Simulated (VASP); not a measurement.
# Mn (Fm-3m) in VASP: relaxation of cell and atoms with PBE

Aim: the relaxation of cell and atoms of Mn with PBE.

Program: VASP 6.6.1. These are calculated values, not measurements. Logs are shortened: lines on timing, memory, paths and dates and some standing lists are left out, and cuts for length are marked.

## (1) The cell of the first run

Symmetry: Fm-3m, No. 225, cubic system. Conventional cell: a = 3.734 Å, b = 3.734 Å, c = 3.734 Å, α = 90.00°, β = 90.00°, γ = 90.00°. Within 3.5 Å of Mn (site symmetry m-3m) lie 12 Mn at 2.64 Å.

This isn't the form of Mn at room conditions, which is a 58-atom cubic cell.

## (2) Relaxation of cell and atoms, PBE, collinear spin, ferromagnetic start

File INCAR:

```
ALGO = Normal
EDIFF = 1E-7
EDIFFG = -0.05
ENCUT = 680
GGA = PE
GGA_COMPAT = False
IBRION = 2
ISIF = 3
ISMEAR = 0
ISPIN = 2
LASPH = True
LCHARG = False
LMAXMIX = 4
LORBIT = 11
LREAL = False
LWAVE = False
MAGMOM = 0.59
NELM = 200
NELMIN = 4
NSW = 80
PREC = Accurate
SIGMA = 0.1
```

File KPOINTS:

```
k-points
0
Gamma
  10 10 10
```

File POSCAR:

```
Mn
1.0
    0.0000000000      1.8670867950      1.8670867950
    1.8670867950      0.0000000000      1.8670867950
    1.8670867950      1.8670867950      0.0000000000
Mn
1
Direct
    0.0000000000      0.0000000000      0.0000000000
```

Potentials or basis: VASP PAW PBE potentials, release 64 (Mn_sv).

Started as:

```console
$ cat potpaw_PBE.64/Mn_sv/POTCAR > POTCAR
$ mpirun -np 1 vasp_std > vasp.out
```

OUTCAR:

```text
EDIFF = 1E-7
   EDIFFG = -0.05
   ENCUT = 680
   GGA = PE
   IBRION = 2
   ISIF = 3
   ISMEAR = 0
   ISPIN = 2
   LASPH = True
   LORBIT = 11
   LREAL = False
   NELM = 200
   NELMIN = 4
   NSW = 80
   PREC = Accurate

 ion  position               nearest neighbor table
   1  0.000  0.000  0.000-

  LATTYP: Found a face centered cubic cell.
 ALAT       =     3.7341735900

  Lattice vectors:

 A1 = (   0.0000000000,   1.8670867950,   1.8670867950)
 A2 = (   1.8670867950,   0.0000000000,   1.8670867950)
 A3 = (   1.8670867950,   1.8670867950,   0.0000000000)

Analysis of symmetry for initial positions (statically):
=====================================================================
 Subroutine PRICEL returns:
 Original cell was already a primitive cell.

 Routine SETGRP: Setting up the symmetry group for a
 face centered cubic supercell.

 Subroutine GETGRP returns: Found 48 space group operations
 (whereof 48 operations were pure point group operations)
 out of a pool of 48 trial point group operations.

The static configuration has the point symmetry O_h .

Analysis of symmetry for dynamics (positions and initial velocities):
=====================================================================
 Subroutine PRICEL returns:
 Original cell was already a primitive cell.

 Routine SETGRP: Setting up the symmetry group for a
 face centered cubic supercell.

 Subroutine GETGRP returns: Found 48 space group operations
 (whereof 48 operations were pure point group operations)
 out of a pool of 48 trial point group operations.

The dynamic configuration has the point symmetry O_h .

Analysis of structural, dynamic, and magnetic symmetry:
=====================================================================
 Subroutine PRICEL returns:
 Original cell was already a primitive cell.

 Routine SETGRP: Setting up the symmetry group for a
 face centered cubic supercell.

 Subroutine GETGRP returns: Found 48 space group operations
 (whereof 48 operations were pure point group operations)
 out of a pool of 48 trial point group operations.

The overall configuration has the point symmetry O_h .

 Subroutine INISYM returns: Found 48 space group operations
 (whereof 48 operations are pure point group operations),
 and found     1 'primitive' translations

----------------------------------------------------------------------------------------

                                     Primitive cell

  volume of cell :      13.0174

  direct lattice vectors                    reciprocal lattice vectors
     0.000000000  1.867086795  1.867086795    -0.267796870  0.267796870  0.267796870
[... 105 lines left out ...]
  volume/ion in A,a.u.               =      13.02        87.85
  Fermi-wavevector in a.u.,A,eV,Ry     =   1.716317  3.243368 40.079264  2.945743
  Thomas-Fermi vector in A             =   2.793525
   LORBIT       =     11    0 simple, 1 ext, 2 COOP (PROOUT), +10 PAW based schemes
   GGA     = PE    functional components
   LHFCALC =     F    Hartree Fock is set to
   AEXX    =    0.0000 exact exchange contribution
   IVDW    =     0    specifies the selected vdW correction
   LEPSILON=     F    determine dielectric tensor
   LRPA    =     F    only Hartree local field effects (RPA)
 conjugate gradient relaxation of ions
 spin polarized calculation
 Gauss-broadening in eV      SIGMA  =   0.10
  energy-cutoff  :      680.00
  volume of cell :       13.02
 maximum number of plane-waves:       544
   NGX = 11   NGY = 11   NGZ = 11

--------------------------------------- Ionic step        1  -------------------------------------------

 number of electron      14.9999989 magnetization       0.0001917

 number of electron      14.9999989 magnetization      -0.0001395

 Free energy of the ion-electron system (eV)
  ---------------------------------------------------
  ext. energy  EPLUGINS =         0.00000000
  ---------------------------------------------------
  free energy    TOTEN  =        -8.73077939 eV

  energy without entropy =       -8.72071356  energy(sigma->0) =       -8.72574647

------------------------ aborting loop because EDIFF is reached ----------------------------------------

  FORCE on cell =-STRESS in cart. coord.  units (eV):
  Direction    XX          YY          ZZ          XY          YZ          ZX
  --------------------------------------------------------------------------------------
  -------------------------------------------------------------------------------------
  Total       -2.9268579     -2.9268579     -2.9268579      0.0000000      0.0000000      0.0000000
  in kB     -360.2373136   -360.2373136   -360.2373136      0.0000000      0.0000000      0.0000000
  external PRESSURE =    -360.2373136 kB  Pullay stress =       0.0000000 kB
[... 133 lines left out ...]
 number of electron      15.0000002 magnetization       0.0004832

 number of electron      15.0000002 magnetization      -0.0000010

 Free energy of the ion-electron system (eV)
  ---------------------------------------------------
  ext. energy  EPLUGINS =         0.00000000
  ---------------------------------------------------
  free energy    TOTEN  =        -9.03850936 eV

  energy without entropy =       -9.02981107  energy(sigma->0) =       -9.03416022

 E-fermi :  13.9991     XC(G=0): -14.1570

 val. band max:       13.9658513442   @ k =   0.3000   0.2000   0.0000
 cond. band min:      14.0026385720   @ k =  -0.2000   0.2000   0.0000
 fundamental gap:      0.0367872278
 Fermi energy:        13.9991449301

 spin component 1

 k-point     1 :       0.0000    0.0000    0.0000
  band No.  band energies     occupation
      1     -65.3408      1.00000
      2     -33.6140      1.00000
      3     -33.6140      1.00000
      4     -33.6140      1.00000
      5       5.6289      1.00000
      6      12.8507      1.00000
      7      12.8507      1.00000
      8      12.8507      1.00000
      9      14.5541      0.00000
     10      14.5541      0.00000
     11      35.4682      0.00000
[... 310 lines left out ...]
  band No.  band energies     occupation
      1     -65.1728      1.00000
      2     -34.1998      1.00000
      3     -33.8491      1.00000
      4     -33.8247      1.00000
      5       9.5880      1.00000
      6      10.6687      1.00000
      7      13.7086      0.99998
      8      14.7811      0.00000
      9      15.6671      0.00000
     10      16.1375      0.00000
     11      29.6001      0.00000

 [... further k-points ...]

 spin component 2

 k-point     1 :       0.0000    0.0000    0.0000
  band No.  band energies     occupation
      1     -65.3408      1.00000
      2     -33.6140      1.00000
      3     -33.6140      1.00000
      4     -33.6140      1.00000
      5       5.6288      1.00000
      6      12.8507      1.00000
      7      12.8507      1.00000
      8      12.8507      1.00000
      9      14.5541      0.00000
     10      14.5541      0.00000
     11      35.4682      0.00000
[... 350 lines left out ...]
  FREE ENERGIE OF THE ION-ELECTRON SYSTEM (eV)
  ---------------------------------------------------
  free  energy   TOTEN  =        -9.0385093605 eV

  energy  without entropy=       -9.0298110749  energy(sigma->0) =       -9.03416022

 reached required accuracy - stopping structural energy minimisation

 total charge

# of ion       s       p       d       tot
------------------------------------------
    1        2.258   6.088   4.677  13.023

 magnetization (x)

# of ion       s       p       d       tot
------------------------------------------
    1        0.000  -0.000   0.000   0.000
```

Wall time 1.9 min (1 thread of AMD EPYC 7R13 (Zen 3), shared host); peak memory 0.13 GiB.

What came out:

* Free energy: -9.0385 eV
* Relaxed volume: 10.71 Å³/atom
* Relaxed cell: a = 2.475 Å, b = 2.475 Å, c = 2.475 Å, α = 60.00°, β = 60.00°, γ = 60.00°
* Space group after relaxing (to 0.1 Å): Fm-3m (No. 225)
* Energy gained by relaxing: 307.7 meV/atom
* Ionic steps: 5
* Pressure after relaxing: 0.2 GPa
* Net moment: 0.00 μB per cell
* Valence electrons inside the program's atomic spheres: Mn 13.02

The path:
```tsv
step	energy change (eV)	largest force (eV/Å)	pressure (GPa)	volume (Å³)
1	0.0000	0.0000	-36.02	13.02
2	0.4973	0.0000	131.32	8.25
3	-0.3059	0.0000	-4.01	10.87
4	-0.3076	0.0000	-1.06	10.76
5	-0.3077	0.0000	0.20	10.71
```

Final structure:
```cif
data_structure
_symmetry_space_group_name_H-M 'P 1'
_symmetry_Int_Tables_number 1
_cell_length_a 2.4745
_cell_length_b 2.4745
_cell_length_c 2.4745
_cell_angle_alpha 60.000
_cell_angle_beta 60.000
_cell_angle_gamma 60.000
_cell_volume 10.71
loop_
_atom_site_label
_atom_site_type_symbol
_atom_site_fract_x
_atom_site_fract_y
_atom_site_fract_z
_atom_site_occupancy
Mn1 Mn 0.00000 0.00000 0.00000 1
```

Caveat: the volume moved by over 15 % at a fixed basis, so the end points are rough; the moments typed at the start vanished in this run.
